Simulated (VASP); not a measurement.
# BAs (F-43m) in VASP: single point with PBE

Aim: the single point of BAs with PBE.

Program: VASP 6.6.1. These are calculated values, not measurements. Logs are shortened: lines on timing, memory, paths and dates and some standing lists are left out, and cuts for length are marked.

## 1. The cell of the first run

It takes space group F-43m (No. 216, cubic). Conventional cell: a = 4.777 Å, b = 4.777 Å, c = 4.777 Å, α = 90.00°, β = 90.00°, γ = 90.00°. Within 2.7 Å of B (site symmetry -43m) lie 4 As at 2.07 Å. As (site symmetry -43m) has 4 B at 2.07 Å within 2.7 Å.

## 2. Single point, PBE

Contents of INCAR:

```
SYSTEM = BAs
PREC = Accurate
ENCUT = 500
EDIFF = 1E-6
ISMEAR = 0
SIGMA = 0.05
LREAL = .False.
LASPH = .True.
NELM = 120
ALGO = Normal
ISIF = 2
LWAVE = .False.
LCHARG = .False.
GGA = PE
NBANDS = 21
GGA_COMPAT = .False.
```

Contents of KPOINTS:

```
Automatic mesh
0
Gamma
  9 9 4
  0 0 0
```

Contents of POSCAR:

```
BAs
1.0
    2.3885000000     -2.3885000000      0.0000000000
    2.3885000000      0.0000000000     -2.3885000000
    4.7770000000      4.7770000000      4.7770000000
B As
3 3
Direct
    0.6666666667      0.6666666667      0.3333333333
    0.0000000000      0.0000000000      0.0000000000
    0.3333333333      0.3333333333      0.6666666667
    0.6666666667      0.6666666667      0.0833333333
    1.0000000000      1.0000000000      0.7500000000
    0.3333333333      0.3333333333      0.4166666667
```

Potentials or basis: VASP PAW PBE potentials, release 64 (B, As).

The run is started by

```
cat potpaw_PBE.64/B/POTCAR potpaw_PBE.64/As/POTCAR > POTCAR
mpirun -np 1 vasp_std > vasp.out
```

OUTCAR:

```text
SYSTEM = BAs
   PREC = Accurate
   ENCUT = 500
   EDIFF = 1E-6
   ISMEAR = 0
   LREAL = .False.
   LASPH = .True.
   NELM = 120
   ISIF = 2
   GGA = PE

 ion  position               nearest neighbor table
   1  0.667  0.667  0.333-   6 2.07   6 2.07   4 2.07   6 2.07
   2  0.000  0.000  0.000-   4 2.07   4 2.07   4 2.07   5 2.07
   3  0.333  0.333  0.667-   5 2.07   5 2.07   5 2.07   6 2.07
   4  0.667  0.667  0.083-   2 2.07   2 2.07   2 2.07   1 2.07
   5  0.000  0.000  0.750-   3 2.07   3 2.07   3 2.07   2 2.07
   6  0.333  0.333  0.417-   3 2.07   1 2.07   1 2.07   1 2.07

  LATTYP: Found a hexagonal cell.
 ALAT       =     3.3778490937
 C/A-ratio  =     2.4494897428

  Lattice vectors:

 A1 = (  -2.3885000000,   0.0000000000,   2.3885000000)
 A2 = (   2.3885000000,  -2.3885000000,   0.0000000000)
 A3 = (   4.7770000000,   4.7770000000,   4.7770000000)

Analysis of symmetry for initial positions (statically):
=====================================================================
 Subroutine PRICEL returns following result:

  LATTYP: Found a face centered cubic cell.
 ALAT       =     4.7769999998

  Lattice vectors:

 A1 = (  -2.3885000000,  -2.3884999998,   0.0000000002)
 A2 = (   0.0000000000,  -2.3884999993,   2.3885000007)
 A3 = (  -2.3885000000,   0.0000000000,   2.3885000000)

   3 primitive cells build up your supercell.

 Routine SETGRP: Setting up the symmetry group for a
 hexagonal supercell.

 Subroutine GETGRP returns: Found  6 space group operations
 (whereof  6 operations were pure point group operations)
 out of a pool of 24 trial point group operations.

The static configuration has the point symmetry C_3v.

Analysis of symmetry for dynamics (positions and initial velocities):
=====================================================================
 Subroutine PRICEL returns following result:

  LATTYP: Found a face centered cubic cell.
 ALAT       =     4.7769999998

  Lattice vectors:

 A1 = (  -2.3885000000,  -2.3884999998,   0.0000000002)
 A2 = (   0.0000000000,  -2.3884999993,   2.3885000007)
 A3 = (  -2.3885000000,   0.0000000000,   2.3885000000)

   3 primitive cells build up your supercell.

 Routine SETGRP: Setting up the symmetry group for a
 hexagonal supercell.

 Subroutine GETGRP returns: Found  6 space group operations
 (whereof  6 operations were pure point group operations)
 out of a pool of 24 trial point group operations.

The dynamic configuration has the point symmetry C_3v.

 Subroutine INISYM returns: Found  6 space group operations
 (whereof  6 operations are pure point group operations),
 and found     3 'primitive' translations

----------------------------------------------------------------------------------------

                                     Primitive cell

  volume of cell :      27.2525

  direct lattice vectors                    reciprocal lattice vectors
    -2.388500000 -2.388500000  0.000000000    -0.209336404 -0.209336404 -0.209336404
     0.000000000 -2.388499999  2.388500001     0.209336404 -0.209336404  0.209336404
    -2.388500000  0.000000000  2.388500000    -0.209336404  0.209336404  0.209336404

  length of vectors
     3.377849094  3.377849094  3.377849094     0.362581287  0.362581287  0.362581287

  position of ions in fractional coordinates (direct lattice)
     0.000000000  0.000000000  1.000000000
     0.750000000  0.750000000  0.750000000

  ion indices of the primitive-cell ions
   primitive index   ion index
                 1           1
                 2           4

----------------------------------------------------------------------------------------

 KPOINTS: Automatic mesh

Automatic generation of k-mesh.
 Grid dimensions read from file:
 generate k-points for:    9    9    4

 Generating k-lattice:

  Cartesian coordinates                     Fractional coordinates (reciprocal lattice)
     0.015506400 -0.031012801  0.015506400     0.111111111  0.000000000  0.000000000
     0.015506400  0.015506400 -0.031012801     0.000000000  0.111111111  0.000000000
     0.017444700  0.017444700  0.017444700     0.000000000  0.000000000  0.250000000

  Length of vectors
     0.037982768  0.037982768  0.030215107

  Shift w.r.t. Gamma in fractional coordinates (k-lattice)
     0.000000000  0.000000000  0.000000000

 Subroutine IBZKPT returns following result:
 ===========================================

 Found     43 irreducible k-points:

 Following reciprocal coordinates:
            Coordinates               Weight
  0.000000  0.000000  0.000000      1.000000
  0.111111  0.000000  0.000000      6.000000
  0.222222  0.000000  0.000000      6.000000
  0.333333  0.000000  0.000000      6.000000
  0.444444  0.000000  0.000000      6.000000
  0.222222  0.111111  0.000000      6.000000
[... 16 lines left out ...]
  0.333333  0.111111  0.250000     12.000000
  0.222222  0.333333  0.250000     12.000000
 [... further k-points ...]
   k-points           NKPTS =     43   k-points in BZ     NKDIM =     43   number of bands    NBANDS=     21
   number of dos      NEDOS =    301   number of ions     NIONS =      6
   total plane-waves  NPLWV =  47040
   dimension x,y,z NGX =    28 NGY =   28 NGZ =   60
   dimension x,y,z NGXF=    56 NGYF=   56 NGZF=  120
   ions per type =               3   3
   NGX,Y,Z   is equivalent  to a cutoff of  13.78, 13.78, 12.06 a.u.
   NGXF,Y,Z  is equivalent  to a cutoff of  27.56, 27.56, 24.11 a.u.
 SYSTEM =  BAs
   PREC   = accura    normal or accurate (medium, high low for compatibility)
   ISTART =      0    job   : 0-new  1-cont  2-samecut
   ICHARG =      2    charge: 1-file 2-atom 10-const
   ISPIN  =      1    spin polarized calculation?
   LNONCOLLINEAR =      F non collinear calculations
   LSORBIT =      F    spin-orbit coupling
   LASPH  =      T    aspherical Exc in radial PAW
   ENCUT  =  500.0 eV  36.75 Ry    6.06 a.u.   6.16  6.16 15.09*2*pi/ulx,y,z
   NELM   =    120;   NELMIN=  2; NELMDL= -5     # of ELM steps
   EDIFF  = 0.1E-05   stopping-criterion for ELM
   LREAL  =      F    real-space projection
   EDIFFG = 0.1E-04   stopping-criterion for IOM
   NSW    =      0    number of steps for IOM
   IBRION =     -1    ionic relax: 0-MD 1-quasi-New 2-CG
   NFREE  =      0    steps in history (QN), initial steepest desc. (CG)
   ISIF   =      2    stress and relaxation
   ISYM   =      2    0-nonsym 1-usesym 2-fastsym
   POTIM  = 0.5000    time-step for ionic-motion
   TEBEG  =    0.0;   TEEND  =   0.0 temperature during run
   PSTRESS=    0.0 pullay stress
   NELECT =      24.0000    total number of electrons
   NUPDOWN=      -1.0000    fix difference up-down
   EMIN   =  10.00;   EMAX   =-10.00  energy-range for DOS
   EFERMI =   0.00;   METHOD = LEGACY
   ISMEAR =     0;   SIGMA  =   0.05  broadening in eV -4-tet -1-fermi 0-gaus
   EFERMI_NEDOS =   21; number of points for ismear=-14 and -15
   IALGO  =     38    algorithm
   IMIX   =      4    mixing-type and parameters
     AMIX     =   0.40;   BMIX     =  1.00
     AMIX_MAG =   1.60;   BMIX_MAG =  1.00
  volume/ion in A,a.u.               =      13.63        91.95
  Fermi-wavevector in a.u.,A,eV,Ry     =   1.088018  2.056057 16.106360  1.183784
  Thomas-Fermi vector in A             =   2.224191
   LORBIT       =      0    0 simple, 1 ext, 2 COOP (PROOUT), +10 PAW based schemes
   GGA     = PE    functional components
   LHFCALC =     F    Hartree Fock is set to
   AEXX    =    0.0000 exact exchange contribution
   IVDW    =     0    specifies the selected vdW correction
   LEPSILON=     F    determine dielectric tensor
   LRPA    =     F    only Hartree local field effects (RPA)
 non-spin polarized calculation
 Gauss-broadening in eV      SIGMA  =   0.05
  energy-cutoff  :      500.00
  volume of cell :       81.76
 maximum number of plane-waves:      2094
 NGX is ok and might be reduce to    28
   NGX = 13   NGY = 13   NGZ = 31

 number of electron      23.9999998 magnetization

 Free energy of the ion-electron system (eV)
  ---------------------------------------------------
  ext. energy  EPLUGINS =         0.00000000
  ---------------------------------------------------
  free energy    TOTEN  =       -34.21809277 eV

  energy without entropy =      -34.21809277  energy(sigma->0) =      -34.21809277

 E-fermi :   6.3978     XC(G=0): -10.5843

 val. band max:        6.1262923331   @ k =   0.0000   0.0000   0.0000
 cond. band min:       7.4116019934   @ k =   0.3333   0.0000   0.2500
 fundamental gap:      1.2853096604
 Fermi energy:         6.3978381062

 k-point     1 :       0.0000    0.0000    0.0000
  band No.  band energies     occupation
      1      -9.2750      2.00000
      2      -7.5560      2.00000
      3      -7.5560      2.00000
      4      -0.6152      2.00000
      5      -0.6152      2.00000
      6       4.6103      2.00000
[... 13 lines left out ...]
     20      10.9548      0.00000
     21      10.9548      0.00000

 k-point     2 :       0.1111    0.0000    0.0000
  band No.  band energies     occupation
      1      -9.0948      2.00000
      2      -7.3878      2.00000
      3      -7.3847      2.00000
      4      -0.5179      2.00000
      5      -0.5079      2.00000
      6       3.1568      2.00000
[... 13 lines left out ...]
     20      11.3388      0.00000
     21      11.7044      0.00000

 k-point     3 :       0.2222    0.0000    0.0000
  band No.  band energies     occupation
      1      -8.5630      2.00000
      2      -6.9113      2.00000
      3      -6.8796      2.00000
      4      -0.4137      2.00000
      5      -0.3933      2.00000
      6       1.2859      2.00000
[... 13 lines left out ...]
     20      12.7346      0.00000
     21      13.0261      0.00000
[... 457 lines left out ...]
 k-point    23 :       0.3333    0.1111    0.2500
  band No.  band energies     occupation
      1      -7.9441      2.00000
      2      -7.0835      2.00000
      3      -5.7864      2.00000
      4      -1.4613      2.00000
      5       0.2791      2.00000
      6       0.4837      2.00000
[... 13 lines left out ...]
     20      13.0236      0.00000
     21      13.5109      0.00000

 k-point    24 :       0.2222    0.3333    0.2500
  band No.  band energies     occupation
      1      -7.9324      2.00000
      2      -7.1220      2.00000
      3      -5.7361      2.00000
      4      -1.5457      2.00000
      5      -0.3391      2.00000
      6       0.9777      2.00000
[... 13 lines left out ...]
     20      12.4502      0.00000
     21      12.8379      0.00000

 [... further k-points ...]

------------------------ aborting loop because EDIFF is reached ----------------------------------------

  FORCE on cell =-STRESS in cart. coord.  units (eV):
  Direction    XX          YY          ZZ          XY          YZ          ZX
  --------------------------------------------------------------------------------------
  -------------------------------------------------------------------------------------
  Total        1.7525028      1.7525028      1.7525028     -0.0036155     -0.0036155     -0.0036155
  in kB       34.3433229     34.3433229     34.3433229     -0.0708514     -0.0708514     -0.0708514
  external PRESSURE =      34.3433229 kB  Pullay stress =       0.0000000 kB

 VOLUME and BASIS-vectors are now :
 -----------------------------------------------------------------------------
  energy-cutoff  :      500.00
  volume of cell :       81.76
      direct lattice vectors                 reciprocal lattice vectors
     2.388500000 -2.388500000  0.000000000     0.139557602 -0.279115205  0.139557602
     2.388500000  0.000000000 -2.388500000     0.139557602  0.139557602 -0.279115205
     4.777000000  4.777000000  4.777000000     0.069778801  0.069778801  0.069778801

 POSITION                                       TOTAL-FORCE (eV/Angst)
 -----------------------------------------------------------------------------------
      4.77700     -0.00000     -0.00000         0.000349      0.000349      0.000349
      0.00000      0.00000      0.00000         0.000349      0.000349      0.000349
      4.77700      2.38850      2.38850         0.000349      0.000349      0.000349
      3.58275     -1.19425     -1.19425        -0.000349     -0.000349     -0.000349
      3.58275      3.58275      3.58275        -0.000349     -0.000349     -0.000349
      3.58275      1.19425      1.19425        -0.000349     -0.000349     -0.000349
 -----------------------------------------------------------------------------------
    total drift:                                0.000060      0.000060      0.000060

  FREE ENERGIE OF THE ION-ELECTRON SYSTEM (eV)
  ---------------------------------------------------
  free  energy   TOTEN  =       -34.2180927748 eV

  energy  without entropy=      -34.2180927748  energy(sigma->0) =      -34.21809277
```

Run time: 50 s. Hardware: 1 thread of Intel Xeon (Emerald Rapids), shared host; peak memory 0.23 GiB.

What came out:

| Property | Result |
| --- | --- |
| Free energy | -34.2181 eV |
| Pressure | 3.4 GPa |
| Band gap on the k mesh | 1.29 eV |

Levels at points of the mesh, in eV from the valence-band top:
```csv
k point,band 10,band 11,band 12,band 13,band 14,band 15
"(0.00, 0.00, 0.00)",0.00,0.00,0.00,2.86,2.86,3.28
"(0.00, 0.00, 0.50)",-0.68,-0.68,-0.68,2.69,3.30,3.30
```

Caveat: the cell stands under pressure.
